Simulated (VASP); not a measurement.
# YTl4P (F-43m) in VASP: a series of runs

Runs on YTl4P. Level: PBE. Tasks: single point.

Program: VASP 6.6.1. These are calculated values, not measurements. Logs are shortened: lines on timing, memory, paths and dates and some standing lists are left out, and cuts for length are marked.

## (1) The cell of the first run

The structure is cubic, space group F-43m (No. 216). The conventional cell has a = 8.794 Å, b = 8.794 Å, c = 8.794 Å, α = 90.00°, β = 90.00°, γ = 90.00°. Y (site symmetry -43m) has 12 Tl at 3.65 Å and 4 P at 3.81 Å within 4.8 Å. Within 4.1 Å of Tl (site symmetry 3m) lie 6 Tl at 3.11 Å and 3 P at 3.65 Å and 3 Y at 3.65 Å. Within 4.8 Å of P (site symmetry -43m) lie 12 Tl at 3.65 Å and 4 Y at 3.81 Å.

The cell was generated, and may not be a known phase.

## (2) Single point, PBE

INCAR reads:

```
SYSTEM = YTl4P
PREC = Accurate ; ENCUT = 500
EDIFF = 1E-6 ; ISMEAR = 0
SIGMA = 0.2 ; LREAL = .False.
LASPH = .True. ; NELM = 120
ALGO = Normal ; ISIF = 2
LWAVE = .False. ; LCHARG = .True.
GGA = PE ; LELF = .True.
LVHAR = .True. ; NBANDS = 43
GGA_COMPAT = .False.
```

KPOINTS reads:

```
regular mesh
0
Gamma
  3 3 3
  0 0 0
```

POSCAR reads:

```
YTl4P
1.0
    0.0000000000      4.3970462884      4.3970462884
    4.3970462884      0.0000000000      4.3970462884
    4.3970462884      4.3970462884      0.0000000000
Y Tl P
1 4 1
Direct
    0.2500000000      0.2500000000      0.2500000000
    0.8748752657      0.8748752657      0.8748752657
    0.8748752657      0.8748752657      0.3753742030
    0.8748752657      0.3753742030      0.8748752657
    0.3753742030      0.8748752657      0.8748752657
    0.5000000000      0.5000000000      0.5000000000
```

Potentials or basis: VASP PAW PBE potentials, release 64 (Y_sv, Tl_d, P).

On the command line:

```sh
> cat potpaw_PBE.64/Y_sv/POTCAR potpaw_PBE.64/Tl_d/POTCAR potpaw_PBE.64/P/POTCAR > POTCAR
> mpirun -np 1 vasp_std > vasp.out
```

OUTCAR:

```text
SYSTEM = YTl4P
   PREC = Accurate
   ENCUT = 500
   EDIFF = 1E-6
   ISMEAR = 0
   LREAL = .False.
   LASPH = .True.
   NELM = 120
   ISIF = 2
   GGA = PE

 ion  position               nearest neighbor table
   1  0.250  0.250  0.250-   3 3.65   4 3.65   5 3.65   2 3.65   2 3.65   2 3.65   4 3.65   4 3.65
                             5 3.65   3 3.65   3 3.65   5 3.65
   2  0.875  0.875  0.875-   3 3.11   4 3.11   5 3.11   5 3.11   4 3.11   3 3.11   1 3.65   1 3.65
                             1 3.65
   3  0.875  0.875  0.375-   2 3.11   4 3.11   5 3.11   4 3.11   5 3.11   2 3.11   1 3.65   1 3.65
                             1 3.65
   4  0.875  0.375  0.875-   2 3.11   3 3.11   5 3.11   5 3.11   3 3.11   2 3.11   1 3.65   1 3.65
                             1 3.65
   5  0.375  0.875  0.875-   2 3.11   3 3.11   4 3.11   4 3.11   3 3.11   2 3.11   1 3.65   1 3.65
                             1 3.65
   6  0.500  0.500  0.500-

  LATTYP: Found a face centered cubic cell.
 ALAT       =     8.7940925768

  Lattice vectors:

 A1 = (   0.0000000000,   4.3970462884,   4.3970462884)
 A2 = (   4.3970462884,   0.0000000000,   4.3970462884)
 A3 = (   4.3970462884,   4.3970462884,   0.0000000000)

Analysis of symmetry for initial positions (statically):
=====================================================================
 Subroutine PRICEL returns:
 Original cell was already a primitive cell.

 Routine SETGRP: Setting up the symmetry group for a
 face centered cubic supercell.

 Subroutine GETGRP returns: Found 24 space group operations
 (whereof 24 operations were pure point group operations)
 out of a pool of 48 trial point group operations.

The static configuration has the point symmetry T_d .

Analysis of symmetry for dynamics (positions and initial velocities):
=====================================================================
 Subroutine PRICEL returns:
 Original cell was already a primitive cell.

 Routine SETGRP: Setting up the symmetry group for a
 face centered cubic supercell.

 Subroutine GETGRP returns: Found 24 space group operations
 (whereof 24 operations were pure point group operations)
 out of a pool of 48 trial point group operations.

The dynamic configuration has the point symmetry T_d .

 Subroutine INISYM returns: Found 24 space group operations
 (whereof 24 operations are pure point group operations),
 and found     1 'primitive' translations

----------------------------------------------------------------------------------------

                                     Primitive cell

  volume of cell :     170.0251

  direct lattice vectors                    reciprocal lattice vectors
     0.000000000  4.397046288  4.397046288    -0.113712699  0.113712699  0.113712699
     4.397046288  0.000000000  4.397046288     0.113712699 -0.113712699  0.113712699
     4.397046288  4.397046288  0.000000000     0.113712699  0.113712699 -0.113712699

  length of vectors
     6.218362495  6.218362495  6.218362495     0.196956172  0.196956172  0.196956172

  position of ions in fractional coordinates (direct lattice)
     0.250000000  0.250000000  0.250000000
     0.874875266  0.874875266  0.874875266
     0.874875266  0.874875266  0.375374203
     0.874875266  0.375374203  0.874875266
     0.375374203  0.874875266  0.874875266
     0.500000000  0.500000000  0.500000000

  ion indices of the primitive-cell ions
   primitive index   ion index
                 1           1
                 2           2
                 3           3
                 4           4
                 5           5
                 6           6

----------------------------------------------------------------------------------------

 KPOINTS: regular mesh

Automatic generation of k-mesh.
 Grid dimensions read from file:
 generate k-points for:    3    3    3

 Generating k-lattice:

  Cartesian coordinates                     Fractional coordinates (reciprocal lattice)
    -0.037904233  0.037904233  0.037904233     0.333333333  0.000000000  0.000000000
     0.037904233 -0.037904233  0.037904233     0.000000000  0.333333333  0.000000000
     0.037904233  0.037904233 -0.037904233     0.000000000  0.000000000  0.333333333

  Length of vectors
     0.065652057  0.065652057  0.065652057

  Shift w.r.t. Gamma in fractional coordinates (k-lattice)
     0.000000000  0.000000000  0.000000000

 Subroutine IBZKPT returns following result:
 ===========================================

 Found      4 irreducible k-points:

 Following reciprocal coordinates:
            Coordinates               Weight
  0.000000  0.000000  0.000000      1.000000
  0.333333  0.000000  0.000000      8.000000
  0.333333  0.333333  0.000000      6.000000
 -0.333333  0.333333  0.000000     12.000000
   k-points           NKPTS =      4   k-points in BZ     NKDIM =      4   number of bands    NBANDS=     43
   number of dos      NEDOS =    301   number of ions     NIONS =      6
   total plane-waves  NPLWV = 110592
   dimension x,y,z NGX =    48 NGY =   48 NGZ =   48
   dimension x,y,z NGXF=    96 NGYF=   96 NGZF=   96
   ions per type =               1   4   1
   NGX,Y,Z   is equivalent  to a cutoff of  12.83, 12.83, 12.83 a.u.
   NGXF,Y,Z  is equivalent  to a cutoff of  25.67, 25.67, 25.67 a.u.
 SYSTEM =  YTl4P
   PREC   = accura    normal or accurate (medium, high low for compatibility)
   ISTART =      0    job   : 0-new  1-cont  2-samecut
   ICHARG =      2    charge: 1-file 2-atom 10-const
   ISPIN  =      1    spin polarized calculation?
   LNONCOLLINEAR =      F non collinear calculations
   LSORBIT =      F    spin-orbit coupling
   LASPH  =      T    aspherical Exc in radial PAW
   ENCUT  =  500.0 eV  36.75 Ry    6.06 a.u.  11.34 11.34 11.34*2*pi/ulx,y,z
   NELM   =    120;   NELMIN=  2; NELMDL= -5     # of ELM steps
   EDIFF  = 0.1E-05   stopping-criterion for ELM
   LREAL  =      F    real-space projection
   EDIFFG = 0.1E-04   stopping-criterion for IOM
   NSW    =      0    number of steps for IOM
   IBRION =     -1    ionic relax: 0-MD 1-quasi-New 2-CG
   NFREE  =      0    steps in history (QN), initial steepest desc. (CG)
   ISIF   =      2    stress and relaxation
   ISYM   =      2    0-nonsym 1-usesym 2-fastsym
   POTIM  = 0.5000    time-step for ionic-motion
   TEBEG  =    0.0;   TEEND  =   0.0 temperature during run
   PSTRESS=    0.0 pullay stress
   NELECT =      68.0000    total number of electrons
   NUPDOWN=      -1.0000    fix difference up-down
   EMIN   =  10.00;   EMAX   =-10.00  energy-range for DOS
   EFERMI =   0.00;   METHOD = LEGACY
   ISMEAR =     0;   SIGMA  =   0.20  broadening in eV -4-tet -1-fermi 0-gaus
   EFERMI_NEDOS =   21; number of points for ismear=-14 and -15
   IALGO  =     38    algorithm
   IMIX   =      4    mixing-type and parameters
     AMIX     =   0.40;   BMIX     =  1.00
     AMIX_MAG =   1.60;   BMIX_MAG =  1.00
  volume/ion in A,a.u.               =      28.34       191.23
  Fermi-wavevector in a.u.,A,eV,Ry     =   1.206165  2.279322 19.794222  1.454834
  Thomas-Fermi vector in A             =   2.341840
   LORBIT       =      0    0 simple, 1 ext, 2 COOP (PROOUT), +10 PAW based schemes
   GGA     = PE    functional components
   LHFCALC =     F    Hartree Fock is set to
   AEXX    =    0.0000 exact exchange contribution
   IVDW    =     0    specifies the selected vdW correction
   LEPSILON=     F    determine dielectric tensor
   LRPA    =     F    only Hartree local field effects (RPA)
 non-spin polarized calculation
 Gauss-broadening in eV      SIGMA  =   0.20
  energy-cutoff  :      500.00
  volume of cell :      170.03
 maximum number of plane-waves:      4320
 NGX is ok and might be reduce to    48
   NGX = 23   NGY = 23   NGZ = 23

 number of electron      67.9999991 magnetization

 Free energy of the ion-electron system (eV)
  ---------------------------------------------------
  ext. energy  EPLUGINS =         0.00000000
  ---------------------------------------------------
  free energy    TOTEN  =       -18.56292149 eV

  energy without entropy =      -18.38868612  energy(sigma->0) =      -18.47580381

 E-fermi :   5.6313     XC(G=0):  -9.9267

 val. band max:        5.6309456351   @ k =   0.3333   0.3333   0.0000
 cond. band min:       5.8459792933   @ k =   0.0000   0.0000   0.0000
 fundamental gap:      0.2150336582
 Fermi energy:         5.6312520194

 k-point     1 :       0.0000    0.0000    0.0000
  band No.  band energies     occupation
      1     -38.3951      2.00000
      2     -18.3102      2.00000
      3     -18.3102      2.00000
      4     -18.3102      2.00000
      5      -7.0199      2.00000
      6      -6.5294      2.00000
[... 35 lines left out ...]
     42       8.2606      0.00000
     43       9.6097      0.00000

 k-point     2 :       0.3333    0.0000    0.0000
  band No.  band energies     occupation
      1     -38.3951      2.00000
      2     -18.3111      2.00000
      3     -18.3102      2.00000
      4     -18.3102      2.00000
      5      -6.8206      2.00000
      6      -6.4466      2.00000
[... 35 lines left out ...]
     42       9.3932      0.00000
     43       9.5092      0.00000

 k-point     3 :       0.3333    0.3333    0.0000
  band No.  band energies     occupation
      1     -38.3951      2.00000
      2     -18.3110      2.00000
      3     -18.3105      2.00000
      4     -18.3105      2.00000
      5      -6.6999      2.00000
      6      -6.4866      2.00000
[... 35 lines left out ...]
     42       8.9183      0.00000
     43       8.9183      0.00000

 k-point     4 :      -0.3333    0.3333    0.0000
  band No.  band energies     occupation
      1     -38.3951      2.00000
      2     -18.3110      2.00000
      3     -18.3108      2.00000
      4     -18.3104      2.00000
      5      -6.5875      2.00000
      6      -6.3609      2.00000
[... 35 lines left out ...]
     42       8.7925      0.00000
     43       8.8175      0.00000

------------------------ aborting loop because EDIFF is reached ----------------------------------------

  FORCE on cell =-STRESS in cart. coord.  units (eV):
  Direction    XX          YY          ZZ          XY          YZ          ZX
  --------------------------------------------------------------------------------------
  -------------------------------------------------------------------------------------
  Total        0.0575486      0.0575486      0.0575486      0.0000000     -0.0000000      0.0000000
  in kB        0.5422906      0.5422906      0.5422906      0.0000000     -0.0000000      0.0000000
  external PRESSURE =       0.5422906 kB  Pullay stress =       0.0000000 kB

 VOLUME and BASIS-vectors are now :
 -----------------------------------------------------------------------------
  energy-cutoff  :      500.00
  volume of cell :      170.03
      direct lattice vectors                 reciprocal lattice vectors
     0.000000000  4.397046288  4.397046288    -0.113712699  0.113712699  0.113712699
     4.397046288  0.000000000  4.397046288     0.113712699 -0.113712699  0.113712699
     4.397046288  4.397046288  0.000000000     0.113712699  0.113712699 -0.113712699

 POSITION                                       TOTAL-FORCE (eV/Angst)
 -----------------------------------------------------------------------------------
      2.19852      2.19852      2.19852        -0.000000     -0.000000     -0.000000
      7.69373      7.69373      7.69373        -0.076410     -0.076410     -0.076410
      5.49740      5.49740      7.69373         0.076410      0.076410     -0.076410
      5.49740      7.69373      5.49740         0.076410     -0.076410      0.076410
      7.69373      5.49740      5.49740        -0.076410      0.076410      0.076410
      4.39705      4.39705      4.39705        -0.000000     -0.000000     -0.000000
 -----------------------------------------------------------------------------------
    total drift:                               -0.000001     -0.000001     -0.000001

  FREE ENERGIE OF THE ION-ELECTRON SYSTEM (eV)
  ---------------------------------------------------
  free  energy   TOTEN  =       -18.5629214940 eV

  energy  without entropy=      -18.3886861226  energy(sigma->0) =      -18.47580381
```

Run time: 92 s. Hardware: 1 thread of Intel Xeon 8259CL, shared host; peak memory 0.33 GiB.

What came out:

| Property | Result |
| --- | --- |
| Free energy | -18.5629 eV |
| Pressure | 0.1 GPa |
| Largest force | 0.132 eV/Å |
| Band gap on the k mesh | zero (bands 34 and 35 overlap by 0.84 eV) |

Forces in eV/Å, atoms in the order of the input:
```
Y    0.000  0.000  0.000
Tl  -0.076 -0.076 -0.076
Tl   0.076  0.076 -0.076
Tl   0.076 -0.076  0.076
Tl  -0.076  0.076  0.076
P    0.000  0.000  0.000
```

Levels at points of the mesh, in eV from the Fermi level:
| k point | band 31 | band 32 | band 33 | band 34 | band 35 | band 36 | band 37 | band 38 | band 39 | band 40 |
| --- | --- | --- | --- | --- | --- | --- | --- | --- | --- | --- |
| (0.00, 0.00, 0.00) | -2.38 | -2.38 | -2.38 | -0.85 | -0.85 | 0.21 | 0.21 | 0.21 | 2.17 | 2.63 |

Caveat: the k points lie up to 0.41 Å⁻¹ apart, too coarse for converged energies and pressures of a metal; spin-orbit coupling is left out, which moves the levels of the heavy elements.

(Part 1 of 2 ends here.)

The gap in the log of VASP goes by the Fermi energy; the results here count the filled bands.